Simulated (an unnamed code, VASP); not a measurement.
**One calculation of GeMo3Pt, two programs**

```
Ge Mo Pt
1.0
     6.38095    0.00000    0.00000
    -3.19047    5.52606    0.00000
     0.00000    0.00000    4.70256
Ge Mo Pt
2 6 2
Direct
  0.00000 0.00000 0.50000
  0.00000 0.00000 0.00000
  0.11165 0.41258 0.75000
  0.69906 0.11165 0.25000
  0.58742 0.69906 0.75000
  0.88835 0.58742 0.25000
  0.30094 0.88835 0.75000
  0.41258 0.30094 0.25000
  0.33333 0.66667 0.25000
  0.66667 0.33333 0.75000
```

Change from the starting cell: the structure that the rattled cell fell into.

Alike in both runs: task single point; functional PBE; k mesh 3 × 3 × 4; occupations gaussian, width 0.1 eV; collinear spin.

|  | VASP | unnamed code |
| --- | --- | --- |
| version | VASP 6.6.1 | unnamed code |
| potentials or method | VASP PAW PBE potentials, release 64 (Ge_d, Mo_sv, Pt) | scalar-relativistic, plane waves, PAW |
| plane-wave cutoff (eV) | 500 | 420 |
| valence electrons in the cell | 132 | 148 |

|  | VASP | unnamed code | unnamed code less VASP |
| --- | --- | --- | --- |
| gap on the k mesh at the Fermi level (eV) | none | none | - |
| pressure (GPa) | -0.1 | -0.3 | -0.18 |
| traceless stress, the component that is largest in VASP (GPa) | 0.18 | 0.25 | +0.066 |
| rms of the force components (eV/Å) | 0.021 | 0.018 | -0.0033 |
| net moment per atom (μB) | 0.00 | 0.00 | 0.000 |

Atom by atom the forces differ by 0.006 eV/Å (rms over components). A gap of «none» marks a metal or a gap that the smearing closes. VASP's potentials hold 132 valence electrons a cell and the unnamed code's 148, so a difference there can come from the potentials and not from the codes. The unnamed code's warnings: seeded moment not kept.

The k mesh is coarse, so the values compare programs but aren't converged. Neither program's run includes spin-orbit coupling.

Run times:

|  | VASP | unnamed code |
| --- | --- | --- |
| wall time | not given | 36 s |
| run on | 1 core | 1 thread |
| processor | Intel Xeon 8259CL | Intel Xeon at 2.7 GHz |
| launch command | `mpirun -np 1 vasp_std > vasp.out` | `dft run input.yaml --threads 1 --pin off --max-ram 2560MiB --backend cpu --events-out ev --progress --plain --runs-dir out` |

Each run was timed once on a host shared with other jobs, which can slow it. A run may also have computed things that aren't shown. The unnamed code was a development build.
